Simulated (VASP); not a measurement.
A run of VASP 6.6.1:

INCAR

```
PREC = Accurate
ENCUT = 400
EDIFF = 1E-8
ISMEAR = -1
SIGMA = 0.02
LREAL = False
LASPH = True
NELM = 120
ALGO = Normal
ISIF = 2
LWAVE = False
LCHARG = False
GGA = CA
LEFG = True
NBANDS = 15
GGA_COMPAT = False
```

KPOINTS

```
Automatic mesh
0
Gamma
  6 6 6
```

POSCAR

```
CsCl
1.0
   -0.0351000000      3.4924500000      3.4924500000
    3.4924500000     -0.0351000000      3.4924500000
    3.4924500000      3.4924500000     -0.0351000000
Cs Cl
1 1
Direct
    0.0000000000      0.0000000000      0.0000000000
    0.5000000000      0.5000000000      0.5000000000
```

Potentials or basis: VASP PAW LDA potentials, release 64 (Cs_sv, Cl).

Run with:

```bash
$ cat potpaw_LDA.64/Cs_sv/POTCAR potpaw_LDA.64/Cl/POTCAR > POTCAR
$ mpirun -np 1 vasp_std > vasp.out
```

Hardware: 1 thread of Intel Xeon 8259CL (shared host).

Question: Estimate the wall time of this run.

Answer: Run time: 35 s on 1 thread of Intel Xeon 8259CL (shared host), peak memory 0.16 GiB. Counts: scf iterations 15, k points 32.
